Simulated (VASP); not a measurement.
A run of VASP 6.6.1:

The input POSCAR:

```
ZnS
1.0
    1.9030710000      1.0987390000      9.3519480000
   -1.9030710000      1.0987390000      9.3519480000
    0.0000000000     -2.1974770000      9.3519480000
Zn S
3 3
Direct
    0.9999710000      0.9999710000      0.9999710000
    0.2222690000      0.2222690000      0.2222690000
    0.4446130000      0.4446130000      0.4446130000
    0.0832670000      0.0832670000      0.0832670000
    0.5278420000      0.5278420000      0.5278420000
    0.3053630000      0.3053630000      0.3053630000
```

The input INCAR.step1:

```
SYSTEM = ZnS
PREC = Accurate
ENCUT = 520
ISMEAR = -1
SIGMA = 0.01
LREAL = .FALSE.
LASPH = .TRUE.
NELM = 150
LDAU = .TRUE.
LDAUTYPE = 2
LDAUL = 2 -1
LDAUU = 5 0
LDAUJ = 0 0
NBANDS = 36
GGA = PE
ALGO = Normal
EDIFF = 1E-4
LWAVE = .TRUE.
LCHARG = .FALSE.
```

INCAR.step2

```
SYSTEM = ZnS
PREC = Accurate
ENCUT = 520
EDIFF = 1E-6
ISMEAR = -1
SIGMA = 0.01
LREAL = .FALSE.
LASPH = .TRUE.
NELM = 150
ALGO = Normal
ISIF = 2
LWAVE = .FALSE.
LCHARG = .FALSE.
LDAU = .TRUE.
LDAUTYPE = 2
LDAUL = 2 -1
LDAUU = 5 0
LDAUJ = 0 0
LDAUPRINT = 1
METAGGA = R2SCAN
LMIXTAU = .TRUE.
NBANDS = 36
ISTART = 1
```

Contents of KPOINTS:

```
Automatic mesh
0
G
  6 6 6
  0 0 0
```

Potentials or basis: VASP PAW PBE potentials, release 64 (Zn, S).

Launch:

```bash
$ cat potpaw_PBE.64/Zn/POTCAR potpaw_PBE.64/S/POTCAR > POTCAR
$ cp INCAR.step1 INCAR
$ mpirun -np 1 vasp_std > vasp.out
$ cp INCAR.step2 INCAR
$ mpirun -np 1 vasp_std > vasp.out
```

Hardware: 1 thread of Intel(R) Xeon(R) 6975P-C (Granite Rapids), on a shared host.

Task: How long does it take, and how much memory?

Result: It took 26 min on 1 thread of Intel(R) Xeon(R) 6975P-C (Granite Rapids), on a shared host, peak memory 0.84 GiB. Counts: k points 32.
